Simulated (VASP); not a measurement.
# Lu (Im-3m) in VASP: single point with LDA

Aim: the single point of Lu with LDA.

Everything below comes from runs of VASP 6.6.1. Logs are shortened: lines on timing, memory, paths and dates and some standing lists are left out, and cuts for length are marked.

## 1. The cell of the first run

Symmetry: Im-3m, No. 229, cubic system. Conventional cell: a = 3.908 Å, b = 3.908 Å, c = 3.908 Å, α = 90.00°, β = 90.00°, γ = 90.00°. Within 4.4 Å of Lu (site symmetry m-3m) lie 14 Lu at 3.38 to 3.91 Å.

This isn't the form of Lu at room conditions, which is hcp.

## 2. Single point, LDA

INCAR

```
ALGO = Normal ; EDIFF = 1E-6
ENCUT = 600 ; GGA = CA
GGA_COMPAT = F ; ISIF = 2
ISMEAR = 1 ; LASPH = T
LCHARG = F ; LREAL = F
LWAVE = F ; NBANDS = 18
NELM = 120 ; PREC = Accurate
SIGMA = 0.01
```

KPOINTS

```
k-points
0
Gamma
  8 8 8
```

POSCAR

```
Lu
1.0
   -1.9541070000      1.9541070000      1.9541070000
    1.9541070000     -1.9541070000      1.9541070000
    1.9541070000      1.9541070000     -1.9541070000
Lu
1
Direct
    0.0000000000      0.0000000000      0.0000000000
```

Potentials or basis: VASP PAW PBE potentials, release 64 (Lu).

Run with:

```console
$ cat potpaw_PBE.64/Lu/POTCAR > POTCAR
$ mpirun -np 1 vasp_std > vasp.out
```

OUTCAR:

```text
EDIFF = 1E-6
   ENCUT = 600
   GGA = CA
   ISIF = 2
   ISMEAR = 1
   LASPH = T
   LREAL = F
   NELM = 120
   PREC = Accurate

 ion  position               nearest neighbor table
   1  0.000  0.000  0.000-

  LATTYP: Found a body centered cubic cell.
 ALAT       =     3.9082140000

  Lattice vectors:

 A1 = (  -1.9541070000,   1.9541070000,   1.9541070000)
 A2 = (   1.9541070000,  -1.9541070000,   1.9541070000)
 A3 = (   1.9541070000,   1.9541070000,  -1.9541070000)

Analysis of symmetry for initial positions (statically):
=====================================================================
 Subroutine PRICEL returns:
 Original cell was already a primitive cell.

 Routine SETGRP: Setting up the symmetry group for a
 body centered cubic supercell.

 Subroutine GETGRP returns: Found 48 space group operations
 (whereof 48 operations were pure point group operations)
 out of a pool of 48 trial point group operations.

The static configuration has the point symmetry O_h .

Analysis of symmetry for dynamics (positions and initial velocities):
=====================================================================
 Subroutine PRICEL returns:
 Original cell was already a primitive cell.

 Routine SETGRP: Setting up the symmetry group for a
 body centered cubic supercell.

 Subroutine GETGRP returns: Found 48 space group operations
 (whereof 48 operations were pure point group operations)
 out of a pool of 48 trial point group operations.

The dynamic configuration has the point symmetry O_h .

 Subroutine INISYM returns: Found 48 space group operations
 (whereof 48 operations are pure point group operations),
 and found     1 'primitive' translations

----------------------------------------------------------------------------------------

                                     Primitive cell

  volume of cell :      29.8473

  direct lattice vectors                    reciprocal lattice vectors
    -1.954107000  1.954107000  1.954107000     0.000000000  0.255871352  0.255871352
     1.954107000 -1.954107000  1.954107000     0.255871352  0.000000000  0.255871352
     1.954107000  1.954107000 -1.954107000     0.255871352  0.255871352  0.000000000

  length of vectors
     3.384612607  3.384612607  3.384612607     0.361856736  0.361856736  0.361856736

  position of ions in fractional coordinates (direct lattice)
     0.000000000  0.000000000  0.000000000

  ion indices of the primitive-cell ions
   primitive index   ion index
                 1           1

----------------------------------------------------------------------------------------

 KPOINTS: k-points

Automatic generation of k-mesh.
 Grid dimensions read from file:
 generate k-points for:    8    8    8

 Generating k-lattice:

  Cartesian coordinates                     Fractional coordinates (reciprocal lattice)
     0.000000000  0.031983919  0.031983919     0.125000000  0.000000000  0.000000000
     0.031983919  0.000000000  0.031983919     0.000000000  0.125000000  0.000000000
     0.031983919  0.031983919  0.000000000     0.000000000  0.000000000  0.125000000

  Length of vectors
     0.045232092  0.045232092  0.045232092

  Shift w.r.t. Gamma in fractional coordinates (k-lattice)
     0.000000000  0.000000000  0.000000000

 Subroutine IBZKPT returns following result:
 ===========================================

 Found     29 irreducible k-points:

 Following reciprocal coordinates:
            Coordinates               Weight
  0.000000  0.000000  0.000000      1.000000
  0.125000  0.000000  0.000000     12.000000
  0.250000  0.000000  0.000000     12.000000
  0.375000  0.000000  0.000000     12.000000
  0.500000  0.000000  0.000000      6.000000
  0.125000  0.125000  0.000000     24.000000
[... 16 lines left out ...]
 -0.250000  0.250000  0.250000      6.000000
 -0.375000  0.375000  0.250000     24.000000
 [... further k-points ...]
   k-points           NKPTS =     29   k-points in BZ     NKDIM =     29   number of bands    NBANDS=     18
   number of dos      NEDOS =    301   number of ions     NIONS =      1
   total plane-waves  NPLWV =  21952
   dimension x,y,z NGX =    28 NGY =   28 NGZ =   28
   dimension x,y,z NGXF=    56 NGYF=   56 NGZF=   56
   ions per type =               1
   NGX,Y,Z   is equivalent  to a cutoff of  13.75, 13.75, 13.75 a.u.
   NGXF,Y,Z  is equivalent  to a cutoff of  27.51, 27.51, 27.51 a.u.
 SYSTEM =  unknown system
   PREC   = accura    normal or accurate (medium, high low for compatibility)
   ISTART =      0    job   : 0-new  1-cont  2-samecut
   ICHARG =      2    charge: 1-file 2-atom 10-const
   ISPIN  =      1    spin polarized calculation?
   LNONCOLLINEAR =      F non collinear calculations
   LSORBIT =      F    spin-orbit coupling
   LASPH  =      T    aspherical Exc in radial PAW
   ENCUT  =  600.0 eV  44.10 Ry    6.64 a.u.   6.76  6.76  6.76*2*pi/ulx,y,z
   NELM   =    120;   NELMIN=  2; NELMDL= -5     # of ELM steps
   EDIFF  = 0.1E-05   stopping-criterion for ELM
   LREAL  =      F    real-space projection
   EDIFFG = 0.1E-04   stopping-criterion for IOM
   NSW    =      0    number of steps for IOM
   IBRION =     -1    ionic relax: 0-MD 1-quasi-New 2-CG
   NFREE  =      0    steps in history (QN), initial steepest desc. (CG)
   ISIF   =      2    stress and relaxation
   ISYM   =      2    0-nonsym 1-usesym 2-fastsym
   POTIM  = 0.5000    time-step for ionic-motion
   TEBEG  =    0.0;   TEEND  =   0.0 temperature during run
   PSTRESS=    0.0 pullay stress
   NELECT =      25.0000    total number of electrons
   NUPDOWN=      -1.0000    fix difference up-down
   EMIN   =  10.00;   EMAX   =-10.00  energy-range for DOS
   EFERMI =   0.00;   METHOD = LEGACY
   ISMEAR =     1;   SIGMA  =   0.01  broadening in eV -4-tet -1-fermi 0-gaus
   EFERMI_NEDOS =   21; number of points for ismear=-14 and -15
   IALGO  =     38    algorithm
   IMIX   =      4    mixing-type and parameters
     AMIX     =   0.40;   BMIX     =  1.00
     AMIX_MAG =   1.60;   BMIX_MAG =  1.00
  volume/ion in A,a.u.               =      29.85       201.42
  Fermi-wavevector in a.u.,A,eV,Ry     =   1.543192  2.916209 32.401459  2.381440
  Thomas-Fermi vector in A             =   2.648889
   LORBIT       =      0    0 simple, 1 ext, 2 COOP (PROOUT), +10 PAW based schemes
   GGA     = CA    functional components
   LHFCALC =     F    Hartree Fock is set to
   AEXX    =    0.0000 exact exchange contribution
   IVDW    =     0    specifies the selected vdW correction
   LEPSILON=     F    determine dielectric tensor
   LRPA    =     F    only Hartree local field effects (RPA)
 non-spin polarized calculation
 Methfessel and Paxton  Order N= 1 SIGMA  =   0.01
  energy-cutoff  :      600.00
  volume of cell :       29.85
 maximum number of plane-waves:      1009
   NGX = 13   NGY = 13   NGZ = 13

 number of electron      24.9999996 magnetization

 Free energy of the ion-electron system (eV)
  ---------------------------------------------------
  ext. energy  EPLUGINS =         0.00000000
  ---------------------------------------------------
  free energy    TOTEN  =        -4.96924103 eV

  energy without entropy =       -4.96908896  energy(sigma->0) =       -4.96919034

 E-fermi :   1.9544     XC(G=0): -10.8636

 val. band max:        1.9529157576   @ k =   0.3750   0.1250   0.1250
 cond. band min:       1.9578014620   @ k =   0.3750   0.2500   0.0000
 fundamental gap:      0.0048857044
 Fermi energy:         1.9543978860

 k-point     1 :       0.0000    0.0000    0.0000
  band No.  band energies     occupation
      1     -54.1947      2.00000
      2     -24.8105      2.00000
      3     -24.8105      2.00000
      4     -24.8105      2.00000
      5      -4.0753      2.00000
      6      -3.2961      2.00000
[... 10 lines left out ...]
     17       6.1557      0.00000
     18      13.6175      0.00000

 k-point     2 :       0.1250    0.0000    0.0000
  band No.  band energies     occupation
      1     -54.1903      2.00000
      2     -24.8821      2.00000
      3     -24.8336      2.00000
      4     -24.8106      2.00000
      5      -3.6340      2.00000
      6      -3.2926      2.00000
[... 10 lines left out ...]
     17       6.1637      0.00000
     18      13.9702      0.00000

 k-point     3 :       0.2500    0.0000    0.0000
  band No.  band energies     occupation
      1     -54.1798      2.00000
      2     -25.0504      2.00000
      3     -24.8890      2.00000
      4     -24.8108      2.00000
      5      -3.2866      2.00000
      6      -3.2694      2.00000
[... 10 lines left out ...]
     17       6.2877      0.00000
     18      13.4462      0.00000

 k-point     4 :       0.3750    0.0000    0.0000
  band No.  band energies     occupation
      1     -54.1692      2.00000
      2     -25.2127      2.00000
      3     -24.9436      2.00000
      4     -24.8111      2.00000
      5      -3.2857      2.00000
      6      -3.2680      2.00000
[... 10 lines left out ...]
     17       7.5028      0.00000
     18      11.1019      0.00000

 k-point     5 :       0.5000    0.0000    0.0000
  band No.  band energies     occupation
      1     -54.1649      2.00000
      2     -25.2783      2.00000
      3     -24.9661      2.00000
      4     -24.8112      2.00000
      5      -3.2869      2.00000
      6      -3.2779      2.00000
[... 10 lines left out ...]
     17       8.8198      0.00000
     18      10.0745      0.00000

 k-point     6 :       0.1250    0.1250    0.0000
  band No.  band energies     occupation
      1     -54.1829      2.00000
      2     -24.9978      2.00000
      3     -24.8603      2.00000
      4     -24.8275      2.00000
      5      -3.2859      2.00000
      6      -3.2755      2.00000
[... 10 lines left out ...]
     17       6.4159      0.00000
     18      14.1380      0.00000

 k-point     7 :       0.2500    0.1250    0.0000
  band No.  band energies     occupation
      1     -54.1723      2.00000
      2     -25.1443      2.00000
      3     -24.9271      2.00000
      4     -24.8344      2.00000
      5      -3.2798      2.00000
      6      -3.2637      2.00000
[... 10 lines left out ...]
     17       6.8742      0.00000
     18      11.7286      0.00000

 k-point     8 :       0.3750    0.1250    0.0000
  band No.  band energies     occupation
      1     -54.1649      2.00000
      2     -25.2419      2.00000
      3     -24.9802      2.00000
      4     -24.8361      2.00000
      5      -3.2806      2.00000
      6      -3.2783      2.00000
[... 10 lines left out ...]
     17       8.6443      0.00000
     18       9.7956      0.00000
[... 229 lines left out ...]
     17       8.7160      0.00000
     18       9.9418      0.00000

 k-point    20 :      -0.3750    0.5000    0.1250
  band No.  band energies     occupation
      1     -54.1591      2.00000
      2     -25.2110      2.00000
      3     -25.0460      2.00000
      4     -24.8976      2.00000
      5      -3.2856      2.00000
      6      -3.2698      2.00000
[... 10 lines left out ...]
     17       8.7712      0.00000
     18       9.7395      0.00000

 k-point    21 :      -0.3750   -0.3750    0.1250
  band No.  band energies     occupation
      1     -54.1563      2.00000
      2     -25.1514      2.00000
      3     -25.1514      2.00000
      4     -24.9035      2.00000
      5      -3.2914      2.00000
      6      -3.2616      2.00000
[... 10 lines left out ...]
     17       8.2797      0.00000
     18      10.7375      0.00000

 k-point    22 :       0.2500    0.2500    0.2500
  band No.  band energies     occupation
      1     -54.1632      2.00000
      2     -25.0421      2.00000
      3     -25.0421      2.00000
      4     -25.0421      2.00000
      5      -3.2742      2.00000
      6      -3.2397      2.00000
[... 10 lines left out ...]
     17       6.9694      0.00000
     18      11.5406      0.00000

 k-point    23 :      -0.2500    0.2500    0.2500
  band No.  band energies     occupation
      1     -54.1666      2.00000
      2     -25.0578      2.00000
      3     -24.9733      2.00000
      4     -24.9733      2.00000
      5      -3.2681      2.00000
      6      -3.2627      2.00000
[... 10 lines left out ...]
     17       6.4999      0.00000
     18      12.3719      0.00000

 k-point    24 :      -0.3750    0.3750    0.2500
  band No.  band energies     occupation
      1     -54.1572      2.00000
      2     -25.1602      2.00000
      3     -25.0320      2.00000
      4     -24.9859      2.00000
      5      -3.2846      2.00000
      6      -3.2637      2.00000
[... 10 lines left out ...]
     17       7.1181      0.00000
     18      11.6535      0.00000

 [... further k-points ...]

------------------------ aborting loop because EDIFF is reached ----------------------------------------

  FORCE on cell =-STRESS in cart. coord.  units (eV):
  Direction    XX          YY          ZZ          XY          YZ          ZX
  --------------------------------------------------------------------------------------
  -------------------------------------------------------------------------------------
  Total       -0.9363876     -0.9363876     -0.9363876      0.0000000      0.0000000      0.0000000
  in kB      -50.2644809    -50.2644809    -50.2644809      0.0000000      0.0000000      0.0000000
  external PRESSURE =     -50.2644809 kB  Pullay stress =       0.0000000 kB

 VOLUME and BASIS-vectors are now :
 -----------------------------------------------------------------------------
  energy-cutoff  :      600.00
  volume of cell :       29.85
      direct lattice vectors                 reciprocal lattice vectors
    -1.954107000  1.954107000  1.954107000     0.000000000  0.255871352  0.255871352
     1.954107000 -1.954107000  1.954107000     0.255871352  0.000000000  0.255871352
     1.954107000  1.954107000 -1.954107000     0.255871352  0.255871352  0.000000000

 POSITION                                       TOTAL-FORCE (eV/Angst)
 -----------------------------------------------------------------------------------
      0.00000      0.00000      0.00000        -0.000000     -0.000000      0.000000
 -----------------------------------------------------------------------------------
    total drift:                               -0.000000     -0.000000     -0.000000

  FREE ENERGIE OF THE ION-ELECTRON SYSTEM (eV)
  ---------------------------------------------------
  free  energy   TOTEN  =        -4.9692410293 eV

  energy  without entropy=       -4.9690889559  energy(sigma->0) =       -4.96919034
```

Wall time 16 s (1 thread of Intel Xeon 8481C, shared host); peak memory 0.16 GiB.

Results:

| Quantity | Value |
| --- | --- |
| Free energy | -4.9692 eV |
| Pressure | -5.0 GPa |
| Band gap on the k mesh | zero (an odd number of electrons rules out a gap without spin polarisation) |

Caveat: the cell stands under tension; the PAW data sets were made with another functional, which shifts forces and pressure a little; spin-orbit coupling is left out, which moves the levels of the heavy elements.
